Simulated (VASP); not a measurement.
# Ga in VASP: notebook

Runs on Ga. Level: PBE. Tasks: electric field gradients.

Everything below comes from runs of VASP 6.6.1. Logs are shortened: lines on timing, memory, paths and dates and some standing lists are left out, and cuts for length are marked.

**1. The cell of the first run**

The typed cell holds 4 atoms: a = 4.458 Å, b = 4.419 Å, c = 4.517 Å, α = 90.79°, β = 89.80°, γ = 118.92°.

**2. Electric field gradients, PBE (equal xy, yz and zx shear strains of -1 %)**

INCAR

```
SYSTEM = Ga
PREC = Accurate
ENCUT = 400
EDIFF = 1E-8
ISMEAR = -1
SIGMA = 0.05
LREAL = .FALSE.
LASPH = .TRUE.
NELM = 120
ALGO = Normal
ISIF = 2
LWAVE = .FALSE.
LCHARG = .FALSE.
GGA = PE
LEFG = .TRUE.
NBANDS = 34
GGA_COMPAT = .FALSE.
```

KPOINTS

```
regular mesh
0
G
  9 9 8
  0 0 0
```

POSCAR

```
Ga
1.0
    2.2744620000     -3.8336767500      0.0078352500
    2.2362380000      3.8111232500     -0.0303887500
   -0.0225835000     -0.0225835000      4.5167000000
Ga
4
Direct
    0.1525000000      0.8475000000      0.0785000000
    0.6525000000      0.3475000000      0.4215000000
    0.8475000000      0.1525000000      0.9215000000
    0.3475000000      0.6525000000      0.5785000000
```

Potentials or basis: VASP PAW PBE potentials, release 64 (Ga_d).

Run with:

```bash
> cat potpaw_PBE.64/Ga_d/POTCAR > POTCAR
> mpirun -np 1 vasp_std > vasp.out
```

OUTCAR:

```text
SYSTEM = Ga
   PREC = Accurate
   ENCUT = 400
   EDIFF = 1E-8
   ISMEAR = -1
   LREAL = .FALSE.
   LASPH = .TRUE.
   NELM = 120
   ISIF = 2
   GGA = PE

 ion  position               nearest neighbor table
   1  0.153  0.847  0.078-   3 2.44   4 2.69   4 2.72   2 2.72   2 2.75   3 2.77   3 2.81
   2  0.653  0.347  0.422-   4 2.43   3 2.69   3 2.72   1 2.72   1 2.75   4 2.79   4 2.81
   3  0.847  0.153  0.922-   1 2.44   2 2.69   2 2.72   4 2.72   4 2.75   1 2.77   1 2.81
   4  0.347  0.653  0.578-   2 2.43   1 2.69   1 2.72   3 2.72   3 2.75   2 2.79   2 2.81

  LATTYP: Found a triclinic cell.
 ALAT       =     4.4188623304
 B/A-ratio  =     1.0087694416
 C/A-ratio  =     1.0221664714
 COS(alpha) =     0.0035065700
 COS(beta)  =     0.0137193776
 COS(gamma) =     0.4835423752

  Lattice vectors:

 A1 = (  -2.2362380000,  -3.8111232500,   0.0303887500)
 A2 = (   2.2744620000,  -3.8336767500,   0.0078352500)
 A3 = (  -0.0225835000,  -0.0225835000,   4.5167000000)

Analysis of symmetry for initial positions (statically):
=====================================================================
 Subroutine PRICEL returns:
 Original cell was already a primitive cell.

 Routine SETGRP: Setting up the symmetry group for a
 triclinic supercell.

 Subroutine GETGRP returns: Found  2 space group operations
 (whereof  2 operations were pure point group operations)
 out of a pool of  2 trial point group operations.

The static configuration has the point symmetry S_2 .

Analysis of symmetry for dynamics (positions and initial velocities):
=====================================================================
 Subroutine PRICEL returns:
 Original cell was already a primitive cell.

 Routine SETGRP: Setting up the symmetry group for a
 triclinic supercell.

 Subroutine GETGRP returns: Found  2 space group operations
 (whereof  2 operations were pure point group operations)
 out of a pool of  2 trial point group operations.

The dynamic configuration has the point symmetry S_2 .

 Subroutine INISYM returns: Found  2 space group operations
 (whereof  2 operations are pure point group operations),
 and found     1 'primitive' translations

----------------------------------------------------------------------------------------

                                     Primitive cell

  volume of cell :      77.8697

  direct lattice vectors                    reciprocal lattice vectors
     2.274462000 -3.833676750  0.007835250     0.221048863 -0.129700341  0.000456743
     2.236238000  3.811123250 -0.030388750     0.222363581  0.131928545  0.001771461
    -0.022583500 -0.022583500  4.516700000     0.001112622  0.001112622  0.221411706

  length of vectors
     4.457613286  4.418862330  4.516812916     0.256290825  0.258561097  0.221417297

  position of ions in fractional coordinates (direct lattice)
     0.152500000  0.847500000  0.078500000
     0.652500000  0.347500000  0.421500000
     0.847500000  0.152500000  0.921500000
     0.347500000  0.652500000  0.578500000

  ion indices of the primitive-cell ions
   primitive index   ion index
                 1           1
                 2           2
                 3           3
                 4           4

----------------------------------------------------------------------------------------

 KPOINTS: regular mesh

Automatic generation of k-mesh.
 Grid dimensions read from file:
 generate k-points for:    9    9    8

 Generating k-lattice:

  Cartesian coordinates                     Fractional coordinates (reciprocal lattice)
     0.024560985 -0.014411149  0.000050749     0.111111111  0.000000000 -0.000000000
     0.024707065  0.014658727  0.000196829     0.000000000  0.111111111  0.000000000
     0.000139078  0.000139078  0.027676463    -0.000000000  0.000000000  0.125000000

  Length of vectors
     0.028476758  0.028729011  0.027677162
[... 41 lines left out ...]
   ions per type =               4
   NGX,Y,Z   is equivalent  to a cutoff of  11.19, 11.29, 11.04 a.u.
   NGXF,Y,Z  is equivalent  to a cutoff of  22.38, 22.57, 22.08 a.u.
 SYSTEM =  Ga
   PREC   = accura    normal or accurate (medium, high low for compatibility)
   ISTART =      0    job   : 0-new  1-cont  2-samecut
   ICHARG =      2    charge: 1-file 2-atom 10-const
   ISPIN  =      1    spin polarized calculation?
   LNONCOLLINEAR =      F non collinear calculations
   LSORBIT =      F    spin-orbit coupling
   LASPH  =      T    aspherical Exc in radial PAW
   ENCUT  =  400.0 eV  29.40 Ry    5.42 a.u.   7.27  7.21  7.37*2*pi/ulx,y,z
   NELM   =    120;   NELMIN=  2; NELMDL= -5     # of ELM steps
   EDIFF  = 0.1E-07   stopping-criterion for ELM
   LREAL  =      F    real-space projection
   EDIFFG = 0.1E-06   stopping-criterion for IOM
   NSW    =      0    number of steps for IOM
   IBRION =     -1    ionic relax: 0-MD 1-quasi-New 2-CG
   NFREE  =      0    steps in history (QN), initial steepest desc. (CG)
   ISIF   =      2    stress and relaxation
   ISYM   =      2    0-nonsym 1-usesym 2-fastsym
   POTIM  = 0.5000    time-step for ionic-motion
   TEBEG  =    0.0;   TEEND  =   0.0 temperature during run
   PSTRESS=    0.0 pullay stress
   NELECT =      52.0000    total number of electrons
   NUPDOWN=      -1.0000    fix difference up-down
   EMIN   =  10.00;   EMAX   =-10.00  energy-range for DOS
   EFERMI =   0.00;   METHOD = LEGACY
   ISMEAR =    -1;   SIGMA  =   0.05  broadening in eV -4-tet -1-fermi 0-gaus
   EFERMI_NEDOS =   21; number of points for ismear=-14 and -15
   IALGO  =     38    algorithm
   IMIX   =      4    mixing-type and parameters
     AMIX     =   0.40;   BMIX     =  1.00
     AMIX_MAG =   1.60;   BMIX_MAG =  1.00
  volume/ion in A,a.u.               =      19.47       131.37
  Fermi-wavevector in a.u.,A,eV,Ry     =   1.430934  2.704074 27.858926  2.047573
  Thomas-Fermi vector in A             =   2.550726
   LORBIT       =      0    0 simple, 1 ext, 2 COOP (PROOUT), +10 PAW based schemes
   GGA     = PE    functional components
   LHFCALC =     F    Hartree Fock is set to
   AEXX    =    0.0000 exact exchange contribution
   IVDW    =     0    specifies the selected vdW correction
   LEPSILON=     F    determine dielectric tensor
   LRPA    =     F    only Hartree local field effects (RPA)
 non-spin polarized calculation
  energy-cutoff  :      400.00
  volume of cell :       77.87
 maximum number of plane-waves:      1447
 NGX is ok and might be reduce to    30

 number of electron      52.0000000 magnetization

 Free energy of the ion-electron system (eV)
  ---------------------------------------------------
  ext. energy  EPLUGINS =         0.00000000
  ---------------------------------------------------
  free energy    TOTEN  =       -11.56645207 eV

  energy without entropy =      -11.55823951  energy(sigma->0) =      -11.56234579

 E-fermi :   5.0960     XC(G=0): -10.6837

 val. band max:        5.0956101991   @ k =  -0.4444   0.4444   0.3750
 cond. band min:       5.1007820677   @ k =  -0.4444   0.3333   0.1250
 fundamental gap:      0.0051718686
 Fermi energy:         5.0960499781

 k-point     1 :       0.0000    0.0000    0.0000
  band No.  band energies     occupation
      1     -10.0712      2.00000
      2     -10.0636      2.00000
      3     -10.0628      2.00000
      4     -10.0366      2.00000
      5      -9.9846      2.00000
      6      -9.9533      2.00000
[... 877 lines left out ...]
     33      10.9125      0.00000
     34      12.2418      0.00000

 [... further k-points ...]

------------------------ aborting loop because EDIFF is reached ----------------------------------------

  FORCE on cell =-STRESS in cart. coord.  units (eV):
  Direction    XX          YY          ZZ          XY          YZ          ZX
  --------------------------------------------------------------------------------------
  -------------------------------------------------------------------------------------
  Total        0.5996466      1.7674295      0.5537515      0.1413963      0.2604483      0.1597719
  in kB       12.3377894     36.3650384     11.3934922      2.9092420      5.3587498      3.2873230
  external PRESSURE =      20.0321067 kB  Pullay stress =       0.0000000 kB

 VOLUME and BASIS-vectors are now :
 -----------------------------------------------------------------------------
  energy-cutoff  :      400.00
  volume of cell :       77.87
      direct lattice vectors                 reciprocal lattice vectors
     2.274462000 -3.833676750  0.007835250     0.221048863 -0.129700341  0.000456743
     2.236238000  3.811123250 -0.030388750     0.222363581  0.131928545  0.001771461
    -0.022583500 -0.022583500  4.516700000     0.001112622  0.001112622  0.221411706

 POSITION                                       TOTAL-FORCE (eV/Angst)
 -----------------------------------------------------------------------------------
      2.24029      2.64352      0.33000        -0.011969     -0.386735      0.130311
      2.25166     -1.18663      1.89834         0.010090     -0.449165     -0.099948
      2.24782     -2.68866      4.16415         0.011969      0.386735     -0.130311
      2.23646      1.14149      2.59581        -0.010090      0.449165      0.099948
 -----------------------------------------------------------------------------------
    total drift:                               -0.000000     -0.000000     -0.000000

  FREE ENERGIE OF THE ION-ELECTRON SYSTEM (eV)
  ---------------------------------------------------
  free  energy   TOTEN  =       -11.5664520722 eV

  energy  without entropy=      -11.5582395099  energy(sigma->0) =      -11.56234579

 Electric field gradients (V/A^2)
---------------------------------------------------------------------
 ion       V_xx      V_yy      V_zz      V_xy      V_xz      V_yz
---------------------------------------------------------------------
   1      28.440   -40.176    11.737    -1.346    -2.766    23.831
   2      30.096   -41.842    11.746    -0.602    -0.600   -28.510
   3      28.440   -40.176    11.737    -1.346    -2.766    23.831
   4      30.096   -41.842    11.746    -0.602    -0.600   -28.510
---------------------------------------------------------------------

 Electric field gradients after diagonalization (V/A^2)
 (convention: |V_zz| > |V_xx| > |V_yy|)
----------------------------------------------------------------------
 ion       V_xx      V_yy      V_zz     asymmetry (V_yy - V_xx)/ V_zz
----------------------------------------------------------------------
   1      29.543    19.914   -49.458       0.195
   2      30.120    24.061   -54.180       0.112
   3      29.543    19.914   -49.458       0.195
   4      30.120    24.061   -54.180       0.112
----------------------------------------------------------------------

           NMR quadrupolar parameters

 Cq : quadrupolar parameter    Cq=e*Q*V_zz/h
 eta: asymmetry parameters     (V_yy - V_xx)/ V_zz
 Q  : nuclear electric quadrupole moment in mb (millibarn)
----------------------------------------------------------------------
 ion       Cq(MHz)       eta       Q (mb)
----------------------------------------------------------------------
   1      -0.120       0.195       1.000
   2      -0.131       0.112       1.000
   3      -0.120       0.195       1.000
   4      -0.131       0.112       1.000
----------------------------------------------------------------------
```

Wall time 18 min (1 thread of Intel Xeon 8259CL, shared host); peak memory 0.48 GiB.

Results:

| Property | Result |
| --- | --- |
| Free energy | -11.5665 eV |
| Pressure | 2.0 GPa |
| Largest force | 0.460 eV/Å |
| Band gap on the k mesh | zero (bands 26 and 27 overlap by 1.29 eV) |
| Largest electric field gradient by atom | Ga -49.5, -54.2 (each value once) V/Å² |

Forces in eV/Å, atoms in the order of the input:
```
Ga  -0.012 -0.387  0.130
Ga   0.010 -0.449 -0.100
Ga   0.012  0.387 -0.130
Ga  -0.010  0.449  0.100
```

Electric field gradients, principal values (V/Å²):
| atom | least | middle | greatest (by size) |
| --- | --- | --- | --- |
| 1 Ga | 19.914 | 29.543 | -49.458 |
| 2 Ga | 24.061 | 30.120 | -54.180 |
| 3 Ga | 19.914 | 29.543 | -49.458 |
| 4 Ga | 24.061 | 30.120 | -54.180 |

Caveat: the cell differs from its parent crystal (equal xy, yz and zx shear strains of -1 %); without QUAD_EFG the Cq values of the log hold for a quadrupole moment of 1 mb, not for the nuclei.

(Continued in part 2 of 2.)
